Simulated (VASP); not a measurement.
# AgI (F-43m) in VASP: elastic constants with r2SCAN

Aim: the elastic constants of AgI with r2SCAN.

Everything below comes from runs of VASP 6.6.1. Logs are shortened: lines on timing, memory, paths and dates and some standing lists are left out, and cuts for length are marked.

**1. The cell of the first run**

Symmetry: F-43m, No. 216, cubic system. The conventional cell has a = 6.033 Å, b = 6.033 Å, c = 6.033 Å, α = 90.00°, β = 90.00°, γ = 90.00°. Within 3.4 Å of Ag (site symmetry -43m) lie 4 I at 2.61 Å. I (site symmetry -43m) has 4 Ag at 2.61 Å within 3.4 Å.

**2. Elastic constants, r2SCAN**

Contents of INCAR:

```
PREC = Accurate
ENCUT = 550
EDIFF = 1E-8
ISMEAR = 0
SIGMA = 0.01
LREAL = False
LASPH = True
NELM = 120
ALGO = Normal
ISIF = 3
LWAVE = False
LCHARG = False
METAGGA = R2SCAN
LMIXTAU = True
IBRION = 6
NFREE = 2
POTIM = 0.015
NSW = 1
GGA_COMPAT = False
```

Contents of KPOINTS:

```
regular mesh
0
Gamma
  8 8 8
```

Contents of POSCAR:

```
AgI
1.0
    0.0000000000      3.0165848522      3.0165848522
    3.0165848522      0.0000000000      3.0165848522
    3.0165848522      3.0165848522      0.0000000000
Ag I
1 1
Direct
    0.0000000000      0.0000000000      0.0000000000
    0.7500000000      0.7500000000      0.7500000000
```

Potentials or basis: VASP PAW PBE potentials, release 64 (Ag, I).

The run is started by

```bash
$ cat potpaw_PBE.64/Ag/POTCAR potpaw_PBE.64/I/POTCAR > POTCAR
$ mpirun -np 1 vasp_std > vasp.out
```

OUTCAR:

```text
PREC = Accurate
   ENCUT = 550
   EDIFF = 1E-8
   ISMEAR = 0
   LREAL = False
   LASPH = True
   NELM = 120
   ISIF = 3
   METAGGA = R2SCAN
   IBRION = 6
   NFREE = 2
   POTIM = 0.015
   NSW = 1

 ion  position               nearest neighbor table
   1  0.000  0.000  0.000-   2 2.61   2 2.61   2 2.61   2 2.61
   2  0.750  0.750  0.750-   1 2.61   1 2.61   1 2.61   1 2.61

  LATTYP: Found a face centered cubic cell.
 ALAT       =     6.0331697044

  Lattice vectors:

 A1 = (   0.0000000000,   3.0165848522,   3.0165848522)
 A2 = (   3.0165848522,   0.0000000000,   3.0165848522)
 A3 = (   3.0165848522,   3.0165848522,   0.0000000000)

Analysis of symmetry for initial positions (statically):
=====================================================================
 Subroutine PRICEL returns:
 Original cell was already a primitive cell.

 Routine SETGRP: Setting up the symmetry group for a
 face centered cubic supercell.

 Subroutine GETGRP returns: Found 24 space group operations
 (whereof 24 operations were pure point group operations)
 out of a pool of 48 trial point group operations.

The static configuration has the point symmetry T_d .

Analysis of symmetry for dynamics (positions and initial velocities):
=====================================================================
 Subroutine PRICEL returns:
 Original cell was already a primitive cell.

 Routine SETGRP: Setting up the symmetry group for a
 face centered cubic supercell.

 Subroutine GETGRP returns: Found 24 space group operations
 (whereof 24 operations were pure point group operations)
 out of a pool of 48 trial point group operations.

The dynamic configuration has the point symmetry T_d .

 Subroutine INISYM returns: Found 24 space group operations
 (whereof 24 operations are pure point group operations),
 and found     1 'primitive' translations

----------------------------------------------------------------------------------------

                                     Primitive cell

  volume of cell :      54.9005

  direct lattice vectors                    reciprocal lattice vectors
     0.000000000  3.016584852  3.016584852    -0.165750352  0.165750352  0.165750352
     3.016584852  0.000000000  3.016584852     0.165750352 -0.165750352  0.165750352
     3.016584852  3.016584852  0.000000000     0.165750352  0.165750352 -0.165750352

  length of vectors
     4.266095210  4.266095210  4.266095210     0.287088030  0.287088030  0.287088030

  position of ions in fractional coordinates (direct lattice)
     0.000000000  0.000000000  0.000000000
     0.750000000  0.750000000  0.750000000

  ion indices of the primitive-cell ions
   primitive index   ion index
                 1           1
                 2           2

----------------------------------------------------------------------------------------

 KPOINTS: regular mesh

Automatic generation of k-mesh.
 Grid dimensions read from file:
 generate k-points for:    8    8    8

 Generating k-lattice:

  Cartesian coordinates                     Fractional coordinates (reciprocal lattice)
    -0.020718794  0.020718794  0.020718794     0.125000000  0.000000000  0.000000000
     0.020718794 -0.020718794  0.020718794     0.000000000  0.125000000  0.000000000
     0.020718794  0.020718794 -0.020718794     0.000000000  0.000000000  0.125000000

  Length of vectors
     0.035886004  0.035886004  0.035886004

  Shift w.r.t. Gamma in fractional coordinates (k-lattice)
     0.000000000  0.000000000  0.000000000

 Subroutine IBZKPT returns following result:
 ===========================================

 Found     29 irreducible k-points:

 Following reciprocal coordinates:
            Coordinates               Weight
  0.000000  0.000000  0.000000      1.000000
  0.125000  0.000000  0.000000      8.000000
  0.250000  0.000000  0.000000      8.000000
  0.375000  0.000000  0.000000      8.000000
  0.500000  0.000000  0.000000      4.000000
  0.125000  0.125000  0.000000      6.000000
[... 16 lines left out ...]
  0.500000  0.250000  0.125000     48.000000
 -0.375000  0.250000  0.125000     24.000000
 [... further k-points ...]
   k-points           NKPTS =     29   k-points in BZ     NKDIM =     29   number of bands    NBANDS=     13
   number of dos      NEDOS =    301   number of ions     NIONS =      2
   total plane-waves  NPLWV =  46656
   dimension x,y,z NGX =    36 NGY =   36 NGZ =   36
[... 38 lines left out ...]
   LORBIT       =      0    0 simple, 1 ext, 2 COOP (PROOUT), +10 PAW based schemes
   METAGGA = R2SCAN    functional components
   LHFCALC =     F    Hartree Fock is set to
   AEXX    =    0.0000 exact exchange contribution
   IVDW    =     0    specifies the selected vdW correction
   LEPSILON=     F    determine dielectric tensor
   LRPA    =     F    only Hartree local field effects (RPA)
 finite differences with symmetry
 non-spin polarized calculation
 Gauss-broadening in eV      SIGMA  =   0.01
  energy-cutoff  :      550.00
  volume of cell :       54.90
 maximum number of plane-waves:      1639
 NGX is ok and might be reduce to    36

--------------------------------------- Ionic step        1  -------------------------------------------

 number of electron      18.0000002 magnetization

 Free energy of the ion-electron system (eV)
  ---------------------------------------------------
  ext. energy  EPLUGINS =         0.00000000
  ---------------------------------------------------
  free energy    TOTEN  =       -45.96002273 eV

  energy without entropy =      -45.96002273  energy(sigma->0) =      -45.96002273

------------------------ aborting loop because EDIFF is reached ----------------------------------------

  FORCE on cell =-STRESS in cart. coord.  units (eV):
  Direction    XX          YY          ZZ          XY          YZ          ZX
  --------------------------------------------------------------------------------------
  -------------------------------------------------------------------------------------
  Total        5.0406224      5.0406224      5.0406224      0.0000000      0.0000000      0.0000000
  in kB      147.1018427    147.1018427    147.1018427      0.0000000      0.0000000      0.0000000
  external PRESSURE =     147.1018427 kB  Pullay stress =       0.0000000 kB
[... 89 lines left out ...]
  FREE ENERGIE OF THE ION-ELECTRON SYSTEM (eV)
  ---------------------------------------------------
  free  energy   TOTEN  =       -45.8809935864 eV

  energy  without entropy=      -45.8809935864  energy(sigma->0) =      -45.88099359

 E-fermi :   5.5821     XC(G=0):  -9.9991

 val. band max:        5.5321446510   @ k =   0.0000   0.0000   0.0000
 cond. band min:       7.3466292429   @ k =   0.0000   0.0000   0.0000
 fundamental gap:      1.8144845919
 Fermi energy:         5.5821024145

 k-point     1 :       0.0000    0.0000    0.0000
  band No.  band energies     occupation
      1      -9.1009      2.00000
      2      -0.3461      2.00000
      3      -0.3358      2.00000
      4      -0.3358      2.00000
      5       1.2548      2.00000
      6       1.2756      2.00000
      7       5.4948      2.00000
      8       5.5321      2.00000
      9       5.5321      2.00000
     10       7.3466      0.00000
     11      11.2561      0.00000
     12      11.2913      0.00000
     13      11.2913      0.00000
[... 356 lines left out ...]
      2      -0.2431      2.00000
      3      -0.0790      2.00000
      4       0.1579      2.00000
      5       1.2054      2.00000
      6       1.3213      2.00000
      7       1.6496      2.00000
      8       3.2393      2.00000
      9       3.8722      2.00000
     10      10.0037      0.00000
     11      10.8166      0.00000
     12      12.5359      0.00000
     13      13.7550      0.00000

 [... further k-points ...]

[... ionic steps 4 to 14 ...]

--------------------------------------- Ionic step       15  -------------------------------------------

 number of electron      18.0000001 magnetization

------------------------ aborting loop because EDIFF is reached ----------------------------------------
[... 67 lines left out ...]
--------------------------------------- Ionic step       17  -------------------------------------------

 number of electron      18.0000002 magnetization

 Free energy of the ion-electron system (eV)
  ---------------------------------------------------
  ext. energy  EPLUGINS =         0.00000000
  ---------------------------------------------------
  free energy    TOTEN  =       -45.95931527 eV

  energy without entropy =      -45.95931527  energy(sigma->0) =      -45.95931527

 E-fermi :   5.8379     XC(G=0): -10.0783

 val. band max:        5.7525656712   @ k =   0.0000   0.0000   0.0000
 cond. band min:       7.5679325801   @ k =   0.0000   0.0000   0.0000
 fundamental gap:      1.8153669089
 Fermi energy:         5.8378567653

 k-point     1 :       0.0000    0.0000    0.0000
  band No.  band energies     occupation
      1      -9.0044      2.00000
      2      -0.2761      2.00000
      3      -0.2526      2.00000
      4      -0.2285      2.00000
      5       1.3787      2.00000
      6       1.3791      2.00000
      7       5.7199      2.00000
      8       5.7366      2.00000
      9       5.7526      2.00000
     10       7.5679      0.00000
     11      11.4535      0.00000
     12      11.4539      0.00000
     13      11.4550      0.00000
[... 397 lines left out ...]
  FREE ENERGIE OF THE ION-ELECTRON SYSTEM (eV)
  ---------------------------------------------------
  free  energy   TOTEN  =       -45.9593152724 eV

  energy  without entropy=      -45.9593152724  energy(sigma->0) =      -45.95931527

 INTERNAL STRAIN TENSORS FROM STRAINED CELLS
 ============================================

 INTERNAL STRAIN TENSOR FOR ION    1 for displacements in x,y,z  (eV/Angst):
          X           Y           Z          XY          YZ          ZX
  --------------------------------------------------------------------------------
  x    -0.00000    -0.00000    -0.00000     0.00000   -13.31564    -0.00000
  y     0.00000    -0.00000    -0.00000     0.00000     0.00000   -13.31562
  z     0.00000    -0.00000     0.00000   -13.31590    -0.00000     0.00000

 INTERNAL STRAIN TENSORS FROM DISPLACED ATOMS
 ============================================

 INTERNAL STRAIN TENSOR FOR ION    1 for displacements in x,y,z  (eV/Angst):
          X           Y           Z          XY          YZ          ZX
  --------------------------------------------------------------------------------
  x    -0.00000    -0.00000    -0.00000     0.00000   -13.30250     0.00000
  y    -0.00000     0.00000    -0.00000     0.00000     0.00000   -13.30250
  z    -0.00000    -0.00000    -0.00000   -13.30250     0.00000     0.00000

 INTERNAL STRAIN TENSOR FOR ION    2 for displacements in x,y,z  (eV/Angst):
          X           Y           Z          XY          YZ          ZX
  --------------------------------------------------------------------------------
  x    -0.00000    -0.00000    -0.00000     0.00000    13.28444     0.00000
  y     0.00000     0.00000     0.00000     0.00000     0.00000    13.28444
  z    -0.00000    -0.00000    -0.00000    13.28444     0.00000     0.00000

 Eigenvectors and eigenvalues of the dynamical matrix
 ----------------------------------------------------

   1 f  =    5.134911 THz    32.263594 2PiTHz  171.282179 cm-1    21.236274 meV
             X         Y         Z           dx          dy          dz
      0.000000  0.000000  0.000000    -0.000000    0.735608    0.000000
      4.524877  4.524877  4.524877     0.000000   -0.677408   -0.000000
[... 21 lines left out ...]
   6 f/i=    0.002973 THz     0.018681 2PiTHz    0.099172 cm-1     0.012296 meV
             X         Y         Z           dx          dy          dz
      0.000000  0.000000  0.000000    -0.479000   -0.479000   -0.000000
      4.524877  4.524877  4.524877    -0.520153   -0.520153   -0.000000

--------------------------------------------------------------------------------------------------------

 ELASTIC MODULI CONTR FROM IONIC RELAXATION (kBar)
 Direction    XX          YY          ZZ          XY          YZ          ZX
 --------------------------------------------------------------------------------
 XX          -0.0000      0.0000      0.0000     -0.0000      0.0000     -0.0000
 YY           0.0000     -0.0000     -0.0000     -0.0000     -0.0000     -0.0000
 ZZ           0.0000     -0.0000     -0.0000      0.0000     -0.0000     -0.0000
 XY          -0.0000     -0.0000      0.0000   -819.9095     -0.0000      0.0000
 YZ           0.0000     -0.0000     -0.0000     -0.0000   -819.9095      0.0000
 ZX          -0.0000     -0.0000     -0.0000      0.0000      0.0000   -819.9095
 --------------------------------------------------------------------------------

 TOTAL ELASTIC MODULI (kBar)
 Direction    XX          YY          ZZ          XY          YZ          ZX
 --------------------------------------------------------------------------------
 XX         733.2882    861.4910    861.4910     -0.0000      0.0000     -0.0000
 YY         861.4910    733.2882    861.4910     -0.0000     -0.0000     -0.0000
 ZZ         861.4910    861.4910    733.2882      0.0000     -0.0000     -0.0000
 XY          -0.0000     -0.0000      0.0000   -135.2625     -0.0000      0.0000
 YZ           0.0000     -0.0000     -0.0000     -0.0000   -135.2625      0.0000
 ZX          -0.0000     -0.0000     -0.0000      0.0000      0.0000   -135.2625
 --------------------------------------------------------------------------------
```

Run time: 41 min. Hardware: 1 thread of Intel Xeon 6975P-C (Granite Rapids), shared host; peak memory 0.39 GiB.

Results:

```
Elastic constants C11, C12, C44                         : 88, 101, -14 GPa
Voigt bulk modulus                                      : 97 GPa
Highest phonon frequency at Γ, LO-TO splitting left out : 171 cm⁻¹
```

Phonon frequencies in cm⁻¹ (negative: imaginary):
```tsv
q point	frequencies
(0.000, 0.000, 0.000)	0 0 0 171 171 171
```

Elastic tensor in Voigt notation (GPa, in the Cartesian axes of the cell as first typed):
```
 88 101 101   0   0   0
101  88 101   0   0   0
101 101  88   0   0   0
  0   0   0 -14   0   0
  0   0   0   0 -14   0
  0   0   0   0   0 -14
```

Clamped-ion elastic tensor (GPa):
```
 88 101 101   0   0   0
101  88 101   0   0   0
101 101  88   0   0   0
  0   0   0  68   0   0
  0   0   0   0  68   0
  0   0   0   0   0  68
```

Note on the elastic constants: the cell is under a pressure of 14.7 GPa, the mean of the first three numbers on the first "in kB" line of OUTCAR. VASP's IBRION = 6 tables leave the pressure out of the nine constants of the upper-left block (C11, C12, …, C33). This is a convention, and it matters only for a stressed cell: the moduli and the test of stability need the slopes of stress against strain, which include it. So 14.7 GPa was added to those nine, and the others, such as C44, are unchanged. That makes C11 88 GPa in place of 73, and the Voigt bulk modulus 97 GPa in place of 82. The table in the OUTCAR excerpt is as VASP printed it.

Caveat: the cell is under stress, which shifts elastic constants; the elastic tensor has a negative eigenvalue, so either the cell is unstable as it stands or the mesh is too thin; the PAW data sets were made with another functional, which shifts forces and pressure a little; spin-orbit coupling is left out, which moves the levels of the heavy elements.
